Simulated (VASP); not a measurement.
Ir2Rh3: single point with r2SCAN

Ir2Rh3:

```
Ir Rh
1.0
     2.73521    0.00000    0.00000
    -1.36761    2.36876    0.00000
     0.00000    0.00000   22.02769
Ir Rh
4 6
Direct
  0.33333 0.66667 0.64973
  0.33333 0.66667 0.85027
  0.66667 0.33333 0.14973
  0.66667 0.33333 0.35027
  0.33333 0.66667 0.05038
  0.33333 0.66667 0.25000
  0.33333 0.66667 0.44962
  0.66667 0.33333 0.55037
  0.66667 0.33333 0.75000
  0.66667 0.33333 0.94963
```

- Program: VASP 6.6.1
- Task: single point
- Functional: r2SCAN
- Potentials or basis: VASP PAW PBE potentials, release 64 (Ir, Rh_pv)
- Cutoff: 520 eV
- k mesh: 18 × 18 × 2
- Occupations: gaussian, width 0.1 eV
- Spin: no spin polarisation

The pressure is -5.1 GPa and the largest force is 0.007 eV/Å. The band gap on the k mesh is zero (bands 63 and 64 overlap by 2.25 eV).

Forces in eV/Å, atoms in the order of the input:
```
Ir   0.000  0.000 -0.007
Ir   0.000  0.000  0.007
Ir   0.000  0.000 -0.007
Ir   0.000  0.000  0.007
Rh   0.000  0.000  0.001
Rh   0.000  0.000  0.000
Rh   0.000  0.000 -0.001
Rh   0.000  0.000  0.001
Rh   0.000  0.000  0.000
Rh   0.000  0.000 -0.001
```

Stress tensor (GPa, compression positive):
```
-5.07  0.00  0.00
 0.00 -5.07  0.00
 0.00  0.00 -5.28
```

Levels at points of the mesh, in eV from the Fermi level:
```
           k point  band 59  band 60  band 61  band 62  band 63  band 64  band 65  band 66
(0.00, 0.00, 0.00)    -1.71    -1.67    -1.67    -1.20    -1.01    -0.91    -0.91    -0.82
(0.50, 0.00, 0.00)     0.41     0.48     0.51     0.52     0.56     0.76     1.15     1.15
(0.00, 0.00, 0.50)    -2.01    -2.01    -1.29    -1.29    -1.29    -1.29    -0.50    -0.50
(0.50, 0.00, 0.50)     0.41     0.41     0.51     0.51     0.62     0.62     1.15     1.15
```

Run time: 17 min on 2 MPI ranks on Intel(R) Xeon(R) 6975P-C (Granite Rapids), on a shared host, peak memory 0.66 GiB a rank.

Caveat: the highest band is partly filled, so the run has too few bands; the cell stands under tension; the PAW data sets were made with another functional, which shifts forces and pressure a little; spin-orbit coupling is left out, which moves the levels of the heavy elements.
